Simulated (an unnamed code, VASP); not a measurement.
AlH7 in VASP and in the unnamed code

```
Al H
1.0
     6.87239    0.00000    0.00000
    -3.43620    5.95167    0.00000
     0.00000    0.00000    4.78773
Al H
2 14
Direct
  0.00000 0.00000 0.00000
  0.00000 0.00000 0.50000
  0.33333 0.66667 0.42204
  0.33333 0.66667 0.57796
  0.33333 0.66667 0.92204
  0.33333 0.66667 0.07796
  0.66667 0.33333 0.92204
  0.66667 0.33333 0.07796
  0.66667 0.33333 0.42204
  0.66667 0.33333 0.57796
  0.00000 0.80923 0.75000
  0.80923 0.00000 0.75000
  0.80923 0.80923 0.25000
  0.19077 0.19077 0.75000
  0.00000 0.19077 0.25000
  0.19077 0.00000 0.25000
```

Alike in both runs: functional PBE; k mesh 4 × 4 × 3; occupations gaussian, width 0.2 eV; no spin polarisation.

The unnamed code relaxed the structure, and its values are those at the end. VASP's run is a single point on that final structure, the one shown.

```csv
,VASP,unnamed code
version,VASP 6.6.1,unnamed code
potentials or method,"VASP PAW PBE potentials, release 64 (Al, H)","scalar-relativistic, plane waves, PAW"
plane-wave cutoff (eV),520,420
valence electrons in the cell,20,20
```

VASP gave:

* gap on the k mesh at the Fermi level (eV): 2.25
* least direct gap on the mesh (eV): 2.25
* pressure (GPa): 0.0
* rms of the force components (eV/Å): 0.010

Q: What did the unnamed code give for the same quantities?

A: gap on the k mesh at the Fermi level (eV): 2.26; least direct gap on the mesh (eV): 2.26; pressure (GPa): 0.2; rms of the force components (eV/Å): 0.014.

With one functional, cell and mesh, what is left measures potentials, basis and numerics.

The k mesh is coarse, so the values compare programs but aren't converged.

Cost of the runs:

|  | VASP | unnamed code |
| --- | --- | --- |
| wall time | not given | 14 s |
| run on | 1 core | 1 thread |
| processor | Intel Xeon 6975P-C (Granite Rapids) | Arm Neoverse V2 |
| launch command | `mpirun -np 1 vasp_std > vasp.out` | `dft run input.yaml --threads 1 --pin off --max-ram 2560MiB --backend cpu --events-out ev --progress --plain --runs-dir out` |

Each run was timed once on a shared host, so it is rough. The unnamed code's time covers its whole relaxation, of 8 steps. The unnamed code was a development build.
